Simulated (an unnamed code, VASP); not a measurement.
## AlPt in VASP and in the unnamed code

File INCAR:

```
ALGO     = Fast           # electronic algorithm
EDIFF    = 1E-7           # SCF threshold, eV
ENCUT    = 520            # plane-wave cutoff, eV
GGA      = PS             # functional
ISIF     = 2              # what is computed and relaxed
ISMEAR   = -1             # smearing method
LASPH    = True           # aspherical terms in the spheres
LCHARG   = True           # write CHGCAR
LELF     = True           # ELF
LREAL    = False          # projectors in reciprocal space
LVHAR    = True         
LWAVE    = False          # write WAVECAR
NBANDS   = 14             # bands
NELM     = 80             # most SCF steps
PREC     = Accurate       # precision mode
SIGMA    = 0.05           # smearing width, eV
```

Contents of KPOINTS:

```
k-points
0
Gamma
  9 9 9
```

The input POSCAR:

```
AlPt
1.0
    3.1322289022      0.0000000000      0.0000000000
    0.0000000000      3.1322289022      0.0000000000
    0.0000000000      0.0000000000      3.1322289022
Pt Al
1 1
Direct
    0.5000000000      0.5000000000      0.5000000000
    0.0000000000      0.0000000000      0.0000000000
```

File input.yaml:

```yaml
crystal:
  lattice:
    - [3.1322289022, 0.0, 0.0]
    - [0.0, 3.1322289022, 0.0]
    - [0.0, 0.0, 3.1322289022]
  atoms:
    - { symbol: Pt, position: [0.5, 0.5, 0.5] }
    - { symbol: Al, position: [0.0, 0.0, 0.0] }
kpoints:
  mp_grid: { grid: [9, 9, 9] }
scf:
  occupations: { method: fermi_dirac, width: 0.05 }
hamiltonian:
  xc: pbesol
  pseudopotentials: { kind: all_electron, lapw: { basis_error: 0.0005 } }
output:
  forces: true
  stress: true
  eigenvalues: true
```

Change from the starting cell: volume scaled by 1.04.

Alike in both runs: task single point; functional PBEsol; k mesh 9 × 9 × 9; occupations fermi-dirac, width 0.05 eV; no spin polarisation.

```csv
,VASP,unnamed code
version,VASP 6.6.1,unnamed code
potentials or method,"VASP PAW PBE potentials, release 64 (Pt, Al), cutoff 520 eV","all-electron LAPW, scalar-relativistic"
```

VASP gave:

| Item | Value |
| --- | --- |
| gap on the k mesh at the Fermi level (eV) | none |
| pressure (GPa) | -12.0 |

Estimate the unnamed code's values.

gap on the k mesh at the Fermi level (eV): none; pressure (GPa): -11.9.

VASP's potentials were made for PBE, not for PBEsol. A gap of «none» marks a metal or a gap that the smearing closes. The unnamed code ran all-electron here, and VASP with PAW potentials.

Neither program's run includes spin-orbit coupling.

Time and hardware:

|  | VASP | unnamed code |
| --- | --- | --- |
| wall time | not given | 10 s |
| run on | 1 core | 1 thread |
| processor | Intel Xeon 8259CL | Arm Neoverse V1 |
| launch command | `mpirun -np 1 vasp_std > vasp.out` | `dft run input.yaml --threads 1 --pin off --max-ram 3072MiB --backend cpu --events-out ev --progress --plain --runs-dir out` |

Each run was timed once on a host shared with other jobs, which can slow it. A run may also have computed things that aren't shown. The unnamed code was a development build. These times show the scale of the cost.
